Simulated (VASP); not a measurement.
# La8Ga7O24 (a cell with a defect) in VASP: single point with PBEsol

Aim: the single point of La8Ga7O24 (a cell with a defect) with PBEsol.

All numbers are computed with VASP 6.6.1; they aren't measurements. Logs are shortened: lines on timing, memory, paths and dates and some standing lists are left out, and cuts for length are marked.

**1. The cell of the first run**

The cell holds a defect, 39 atoms: a = 7.729 Å, b = 7.729 Å, c = 7.729 Å, α = 90.00°, β = 90.00°, γ = 90.00°.

**2. Single point, PBEsol, collinear spin**

File INCAR:

```
SYSTEM = La8Ga7O24
PREC = Accurate
ENCUT = 520
EDIFF = 1E-6
ISMEAR = -1
SIGMA = 0.05
LREAL = Auto
LASPH = .TRUE.
NELM = 150
ALGO = Normal
ISIF = 2
LWAVE = .FALSE.
LCHARG = .FALSE.
ISPIN = 2
MAGMOM = 0 0 0 0 0 0 0 0 0 0 0 0 0 0 0 0.167 0.167 0 0 0 0 0 0 0.167 0 0 0 0.167 0 0 0 0.167 0 0.167 0 0 0 0 0
LORBIT = 11
NUPDOWN = 1.0
LMAXMIX = 6
GGA = PS
NBANDS = 190
ISYM = 0
```

File KPOINTS:

```
Automatic mesh
0
Gamma
  1 1 1
  0.25 0.25 0.25
```

File POSCAR:

```
La8Ga7O24
1.0
    7.7293080000      0.0000000000      0.0000000000
    0.0000000000      7.7293080000      0.0000000000
    0.0000000000      0.0000000000      7.7293080000
La Ga O
8 7 24
Direct
    0.0190590000      0.9895160000      0.0026050000
    0.9986200000      0.0280180000      0.4903720000
    0.0282160000      0.4808030000      0.0100490000
    0.9835740000      0.5090710000      0.5006860000
    0.5149650000      0.9927900000      0.0002450000
    0.4722270000      0.0187790000      0.4902590000
    0.5024080000      0.4749580000      0.0081310000
    0.4804360000      0.5095690000      0.4971490000
    0.2500390000      0.2500710000      0.7505230000
    0.2495690000      0.7502840000      0.2505250000
    0.2500870000      0.7497370000      0.7497250000
    0.7493850000      0.2504710000      0.2502130000
    0.7494810000      0.2501460000      0.7499400000
    0.7505770000      0.7509540000      0.2500810000
    0.7499720000      0.7510360000      0.7497860000
    0.2197800000      0.2240710000      0.9909880000
    0.2777180000      0.2747850000      0.5083150000
    0.2862810000      0.7853820000      0.9987430000
    0.2149010000      0.7123660000      0.5012680000
    0.7796260000      0.2916530000      0.9984100000
    0.7187010000      0.2099570000      0.5016250000
    0.6982550000      0.7189120000      0.9997700000
    0.8023700000      0.7835170000      0.5002600000
    0.9889490000      0.2814740000      0.2847420000
    0.9980330000      0.2797990000      0.7130540000
    0.9983320000      0.7202860000      0.2073390000
    0.0006210000      0.7184350000      0.7979050000
    0.5095680000      0.2221130000      0.2155940000
    0.5014900000      0.2210170000      0.7865150000
    0.5020020000      0.7794470000      0.2921800000
    0.4994490000      0.7820750000      0.7021310000
    0.2223160000      0.9903660000      0.2798920000
    0.2192780000      0.9978500000      0.7141770000
    0.2795750000      0.5096130000      0.2195800000
    0.2809090000      0.5018630000      0.7850390000
    0.7781160000      0.9989820000      0.2093530000
    0.7820070000      0.0007640000      0.7934480000
    0.7217490000      0.5028070000      0.2910840000
    0.7177940000      0.5005680000      0.7069150000
```

Potentials or basis: VASP PAW PBE potentials, release 64 (La, Ga_d, O).

Started as:

```sh
cat potpaw_PBE.64/La/POTCAR potpaw_PBE.64/Ga_d/POTCAR potpaw_PBE.64/O/POTCAR > POTCAR
mpirun -np 1 vasp_std > vasp.out
```

OUTCAR:

```text
SYSTEM = La8Ga7O24
   PREC = Accurate
   ENCUT = 520
   EDIFF = 1E-6
   ISMEAR = -1
   LREAL = Auto
   LASPH = .TRUE.
   NELM = 150
   ISIF = 2
   ISPIN = 2
   LORBIT = 11
   NUPDOWN = 1.0
   GGA = PS
   ISYM = 0

 ion  position               nearest neighbor table
   1  0.019  0.990  0.003-  16 2.39  37 2.45  36 2.46  18 2.60  26 2.62  27 2.63  32 2.66  33 2.71
                            10 3.20  11 3.23
   2  0.999  0.028  0.490-  32 2.39  23 2.42  33 2.44  24 2.52  21 2.58  25 2.60  36 2.77  12 3.18
                            13 3.27   9 3.28   6 3.66
   3  0.028  0.481  0.010-  26 2.41  20 2.42  27 2.47  16 2.48  34 2.54  35 2.62  24 2.64  25 2.78
                             9 3.18  10 3.27   7 3.67
   4  0.984  0.509  0.501-  19 2.38  25 2.42  24 2.43  23 2.54  38 2.59  39 2.60  26 2.80  27 2.81
                            15 3.23  14 3.24
   5  0.515  0.993  0.000-  18 2.39  29 2.42  28 2.43  22 2.55  36 2.60  37 2.61  30 2.80  31 2.82
                            15 3.25  14 3.25
   6  0.472  0.019  0.490-  30 2.41  21 2.41  31 2.46  17 2.49  32 2.53  33 2.62  28 2.66  29 2.78
                             9 3.19  10 3.27   2 3.66
   7  0.502  0.475  0.008-  34 2.39  22 2.42  35 2.44  28 2.53  20 2.57  29 2.61  38 2.78  12 3.19
                            13 3.26   9 3.28   3 3.67
   8  0.480  0.510  0.497-  17 2.40  39 2.45  38 2.45  19 2.58  30 2.62  31 2.64  34 2.65  35 2.71
                            10 3.21  11 3.23
   9  0.250  0.250  0.751-  16 1.88  17 1.89  29 1.98  35 1.98  25 1.98  33 1.98   3 3.18   6 3.19
[... 9 lines left out ...]
  14  0.751  0.751  0.250-  36 1.95  38 1.96  26 1.96  30 1.96  23 1.99  22 1.99   4 3.24   5 3.25

  15  0.750  0.751  0.750-  37 1.98  39 1.98  31 1.99  23 1.99  22 1.99  27 1.99   4 3.23   5 3.25

  16  0.220  0.224  0.991-   9 1.88   1 2.39   3 2.48
  17  0.278  0.275  0.508-   9 1.89   8 2.40   6 2.49
  18  0.286  0.785  0.999-  11 1.96  10 1.99   5 2.39   1 2.60
  19  0.215  0.712  0.501-  11 1.96  10 1.98   4 2.38   8 2.58
  20  0.780  0.292  0.998-  13 1.96  12 1.99   3 2.42   7 2.57
  21  0.719  0.210  0.502-  13 1.96  12 1.98   6 2.41   2 2.58
  22  0.698  0.719  1.000-  15 1.99  14 1.99   7 2.42   5 2.55
  23  0.802  0.784  0.500-  15 1.99  14 1.99   2 2.42   4 2.54
  24  0.989  0.281  0.285-  12 1.89   4 2.43   2 2.52   3 2.64
  25  0.998  0.280  0.713-  13 1.96   9 1.98   4 2.42   2 2.60   3 2.78
  26  0.998  0.720  0.207-  14 1.96  10 1.98   3 2.41   1 2.62   4 2.80
  27  0.001  0.718  0.798-  11 1.98  15 1.99   3 2.47   1 2.63   4 2.81
  28  0.510  0.222  0.216-  12 1.89   5 2.43   7 2.53   6 2.66
  29  0.501  0.221  0.787-  13 1.95   9 1.98   5 2.42   7 2.61   6 2.78
  30  0.502  0.779  0.292-  14 1.96  10 1.99   6 2.41   8 2.62   5 2.80
  31  0.499  0.782  0.702-  11 1.98  15 1.99   6 2.46   8 2.64   5 2.82
  32  0.222  0.990  0.280-  10 1.88   2 2.39   6 2.53   1 2.66
  33  0.219  0.998  0.714-  11 1.95   9 1.98   2 2.44   6 2.62   1 2.71
  34  0.280  0.510  0.220-  10 1.89   7 2.39   3 2.54   8 2.65
  35  0.281  0.502  0.785-  11 1.95   9 1.98   7 2.44   3 2.62   8 2.71
  36  0.778  0.999  0.209-  14 1.95  12 1.98   1 2.46   5 2.60   2 2.77
  37  0.782  0.001  0.793-  13 1.97  15 1.98   1 2.45   5 2.61
[... 212 lines left out ...]
      1     -23.4645      1.00000
      2     -23.4289      1.00000
      3     -23.4027      1.00000
      4     -23.3749      1.00000
      5     -23.3598      1.00000
      6     -23.3358      1.00000
[... 693 lines left out ...]
    172      11.4225      0.00000
    173      11.4375      0.00000
 Fermi energy:         6.3367556622

 spin component 2

 k-point     1 :       0.2500    0.2500    0.2500
  band No.  band energies     occupation
      1     -23.4644      1.00000
      2     -23.4289      1.00000
      3     -23.4027      1.00000
      4     -23.3750      1.00000
      5     -23.3601      1.00000
      6     -23.3362      1.00000
[... 693 lines left out ...]
    172      11.4232      0.00000
    173      11.4385      0.00000
 [bands above 173 left out]

------------------------ aborting loop because EDIFF is reached ----------------------------------------

  FORCE on cell =-STRESS in cart. coord.  units (eV):
  Direction    XX          YY          ZZ          XY          YZ          ZX
  --------------------------------------------------------------------------------------
  -------------------------------------------------------------------------------------
  Total        8.4063468      8.4092158      7.4476371      1.2466631      1.1168355     -0.9227017
  in kB       29.1672876     29.1772421     25.8408770      4.3255153      3.8750557     -3.2014745
  external PRESSURE =      28.0618023 kB  Pullay stress =       0.0000000 kB

 VOLUME and BASIS-vectors are now :
 -----------------------------------------------------------------------------
  energy-cutoff  :      520.00
  volume of cell :      461.77
      direct lattice vectors                 reciprocal lattice vectors
     7.729308000  0.000000000  0.000000000     0.129377688  0.000000000  0.000000000
     0.000000000  7.729308000  0.000000000     0.000000000  0.129377688  0.000000000
     0.000000000  0.000000000  7.729308000     0.000000000  0.000000000  0.129377688

 POSITION                                       TOTAL-FORCE (eV/Angst)
 -----------------------------------------------------------------------------------
      0.14731      7.64827      0.02013         0.014759      0.078667      0.090249
      7.71864      0.21656      3.79024        -0.054628     -0.011223     -0.081649
      0.21809      3.71627      0.07767        -0.014818     -0.117762      0.198498
      7.60235      3.93477      3.86996         0.073963     -0.090944     -0.233354
      3.98032      7.67358      0.00189        -0.072462      0.052939      0.245906
      3.64999      0.14515      3.78936        -0.009664      0.117378     -0.208810
[... 31 lines left out ...]
      5.57862      3.88635      2.24988        -0.120576      0.080755      0.039661
      5.54805      3.86904      5.46396         0.024905      0.069966     -0.026811
 -----------------------------------------------------------------------------------
    total drift:                                0.002922     -0.003879     -0.002653

  FREE ENERGIE OF THE ION-ELECTRON SYSTEM (eV)
  ---------------------------------------------------
  free  energy   TOTEN  =      -293.1000723765 eV

  energy  without entropy=     -292.9034590416  energy(sigma->0) =     -293.00176571

 total charge

# of ion       s       p       d       f       tot
--------------------------------------------------
    1        2.028   5.687   0.600   0.223   8.538
    2        2.030   5.687   0.613   0.226   8.555
    3        2.031   5.688   0.613   0.227   8.559
    4        2.029   5.686   0.619   0.228   8.563
    5        2.029   5.685   0.614   0.226   8.554
    6        2.031   5.687   0.615   0.228   8.561
[... 31 lines left out ...]
   38        1.558   3.464   0.000   0.000   5.021
   39        1.555   3.460   0.000   0.000   5.015
--------------------------------------------------
tot         58.471 133.855  77.009   1.807 271.142

 magnetization (x)

# of ion       s       p       d       f       tot
--------------------------------------------------
    1       -0.000   0.001  -0.001  -0.000  -0.001
    2       -0.000   0.001  -0.002  -0.000  -0.002
    3       -0.000   0.001  -0.002  -0.000  -0.002
    4       -0.000   0.001  -0.002  -0.000  -0.001
    5       -0.000   0.001  -0.002  -0.000  -0.001
    6       -0.000   0.001  -0.002  -0.000  -0.002
[... 31 lines left out ...]
   38        0.000   0.029   0.000   0.000   0.029
   39        0.000   0.008   0.000   0.000   0.008
--------------------------------------------------
tot          0.001   0.849   0.034  -0.003   0.882
```

Run time: 50 min. Hardware: 1 thread of Intel Xeon Platinum 8259CL at 2.50GHz (Skylake/Cascade Lake), shared host; peak memory 0.96 GiB.

What came out:

| Item | Value |
| --- | --- |
| Free energy | -293.1001 eV |
| Pressure | 2.8 GPa |
| Largest force | 0.262 eV/Å |
| Net moment | 1.00 μB per cell |
| Site moments | La -0.00; Ga +0.01, +0.00, -0.00 (each value once); O +0.06, +0.07, +0.03, +0.02, +0.01, +0.09, +0.12 (each value once) μB |
| Valence electrons inside the program's atomic spheres | La 8.54, 8.55, 8.56 (each value once); Ga 11.87, 11.86, 11.77, 11.75, 11.69 (each value once); O 4.96, 5.02, 5.03, 5.01, 4.97 (each value once) |

Forces in eV/Å, atoms in the order of the input:
```
La   0.015  0.079  0.090
La  -0.055 -0.011 -0.082
La  -0.015 -0.118  0.198
La   0.074 -0.091 -0.233
La  -0.072  0.053  0.246
La  -0.010  0.117 -0.209
La   0.064  0.042  0.137
La  -0.022 -0.098 -0.149
Ga  -0.026 -0.008 -0.090
Ga   0.043 -0.063 -0.025
Ga  -0.012  0.025  0.013
Ga   0.005  0.049 -0.024
Ga   0.040  0.021  0.010
Ga  -0.043 -0.030  0.007
Ga   0.005 -0.010  0.009
O   -0.066 -0.054 -0.017
O    0.109  0.048  0.085
O   -0.043  0.068 -0.099
O    0.028 -0.017  0.089
O    0.062  0.057 -0.052
O   -0.043 -0.068  0.052
O   -0.025  0.008  0.004
O    0.034  0.006 -0.008
O   -0.005 -0.084  0.014
O   -0.129  0.002  0.064
O   -0.027  0.056 -0.009
O   -0.035 -0.044 -0.010
O    0.036  0.023 -0.029
O    0.095 -0.015 -0.052
O    0.035 -0.014  0.037
O    0.039  0.038  0.015
O   -0.058  0.051  0.025
O   -0.014 -0.015 -0.006
O    0.007 -0.001 -0.018
O    0.019  0.009  0.023
O    0.120 -0.083 -0.048
O   -0.037 -0.079  0.027
O   -0.121  0.081  0.040
O    0.025  0.070 -0.027
```

Caveat: the k points lie up to 0.41 Å⁻¹ apart; the PAW data sets were made with another functional, which shifts forces and pressure a little; the total moment is fixed, so each spin has its own Fermi level and the state may be an excited one.
